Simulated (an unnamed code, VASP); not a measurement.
TePtS in VASP and in the unnamed code

The input INCAR:

```
SYSTEM = TePtS
  ALGO = Normal
  DIPOL = 0.5 0.5 0.299
  EDIFF = 1E-6
  ENCUT = 520
  GGA = PE
  IDIPOL = 3
  ISIF = 2
  ISMEAR = -1
  LASPH = .True.
  LCHARG = .False.
  LDIPOL = .True.
  LREAL = .False.
  LWAVE = .False.
  NBANDS = 18
  NELM = 100
  PREC = Accurate
  SIGMA = 0.02
```

The input KPOINTS:

```
k-points
0
Gamma
  12 12 1
  0 0 0
```

POSCAR

```
TePtS
1.0
    3.7733890994      0.0000000000      0.0000000000
   -1.8866945497      3.2678508184      0.0000000000
    0.0000000000      0.0000000000     30.1057745008
Pt S Te
1 1 1
Direct
    0.0000000000      0.0000000000      0.3015163132
    0.3333333333      0.6666666667      0.3415035553
    0.6666666667      0.3333333333      0.2538180455
```

Input for the unnamed code:

```yaml
crystal:
  lattice:
    - [3.7733890994, 0.0, 0.0]
    - [-1.8866945497, 3.2678508184, 0.0]
    - [0.0, 0.0, 30.1057745008]
  atoms:
    - { symbol: Pt, position: [0.0, 0.0, 0.3015163132] }
    - { symbol: S, position: [0.3333333333, 0.6666666667, 0.3415035553] }
    - { symbol: Te, position: [0.6666666667, 0.3333333333, 0.2538180455] }
  periodic: [true, true, false]
kpoints:
  mp_grid: { grid: [12, 12, 1] }
  band_path:
    path:
      - [0.0, 0.0, 0.0]
      - [0.5, 0.0, 0.0]
      - [0.3333333333, 0.3333333333, 0.0]
      - [0.2, 0.0, 0.0]
      - [-0.125, 0.25, 0.0]
    npoints: 1
hamiltonian:
  xc: pbe
scf:
  occupations: { method: fermi_dirac, width: 0.02 }
  n_extra_bands: 4
output:
  forces: true
  stress: true
  eigenvalues: true
```

Alike in both runs: task single point; functional PBE; k mesh 12 × 12 × 1; occupations fermi-dirac, width 0.02 eV; no spin polarisation.

|  | VASP | unnamed code |
| --- | --- | --- |
| version | VASP 6.6.1 | unnamed code |
| potentials or method | VASP PAW PBE potentials, release 64 (Pt, S, Te) | plane waves, PAW |
| plane-wave cutoff (eV) | 520 | 420 |
| valence electrons in the cell | 22 | 40 |

The unnamed code gave:

| Item | Value |
| --- | --- |
| gap on the k mesh at the Fermi level (eV) | 0.95 |
| rms of the force components (eV/Å) | 0.112 |

Q: Estimate VASP's values.

A: gap on the k mesh at the Fermi level (eV): 0.96; rms of the force components (eV/Å): 0.102.

Atom by atom the forces differ by 0.015 eV/Å (rms over components). VASP's potentials hold 22 valence electrons a cell and the unnamed code's 40, so a difference there can come from the potentials and not from the codes.

Neither program's run includes spin-orbit coupling.

Time and hardware:

- unnamed code: 6 s of wall time on 4 threads of an Arm Neoverse V2, started by `dft run input.yaml --threads 4 --pin off --max-ram 5529MiB --backend cpu --events-out ev --progress --plain --runs-dir out`.

Each time is that of a single run on a shared host, so it is rough. A run may also have computed things that aren't shown. The unnamed code was a development build. These times show the scale of the cost.
